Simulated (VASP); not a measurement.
Input of a VASP 6.6.1 run:

INCAR

```
PREC     = Accurate       # precision mode
ENCUT    = 520            # plane-wave cutoff, eV
EDIFF    = 1E-6           # SCF threshold, eV
ISMEAR   = 0              # smearing method
SIGMA    = 0.1            # smearing width, eV
LREAL    = F              # projectors in reciprocal space
LASPH    = T              # aspherical terms in the spheres
NELM     = 80             # most SCF steps
ALGO     = Fast           # electronic algorithm
ISIF     = 2              # what is computed and relaxed
LWAVE    = F              # write WAVECAR
LCHARG   = F              # write CHGCAR
GGA      = PE             # functional
NBANDS   = 28             # bands
```

Contents of KPOINTS:

```
Automatic mesh
0
Gamma
  6 6 6
```

The input POSCAR:

```
Ta3Si2
1.0
    1.7146575883      0.9899580201      7.9483076914
   -1.7146575883      0.9899580201      7.9483076914
    0.0000000000     -1.9799160403      7.9483076914
Ta Si
3 2
Direct
    0.0000000000      0.0000000000      0.0000000000
    0.2095000000      0.2095000000      0.2095000000
    0.7905000000      0.7905000000      0.7905000000
    0.4000000000      0.4000000000      0.4000000000
    0.6000000000      0.6000000000      0.6000000000
```

Potentials or basis: VASP PAW PBE potentials, release 64 (Ta_pv, Si).

The run is started by

```console
$ cat potpaw_PBE.64/Ta_pv/POTCAR potpaw_PBE.64/Si/POTCAR > POTCAR
$ mpirun -np 1 vasp_std > vasp.out
```

Problem. Estimate the largest force.

Solution. 1.977 eV/Å.

Problem. Estimate the pressure.

Solution. 17.0 GPa.

Problem. Predict the band gap on the k mesh.

Solution. Zero (an odd number of electrons rules out a gap without spin polarisation).

Stress tensor (GPa, compression positive):
```
15.95  0.00  0.00
 0.00 15.95  0.00
 0.00  0.00 18.96
```

Caveat: the cell stands under pressure; spin-orbit coupling is left out, which moves the levels of the heavy elements; forces of over 1 eV/Å act on the atoms, so gaps and moduli don't describe the material at rest.

Time and hardware: the PBE single point behind this (5 atoms in its input) took 3.4 min on one MPI rank of Intel Xeon 6975P-C (Granite Rapids). The host was shared with other jobs, which can slow a run.
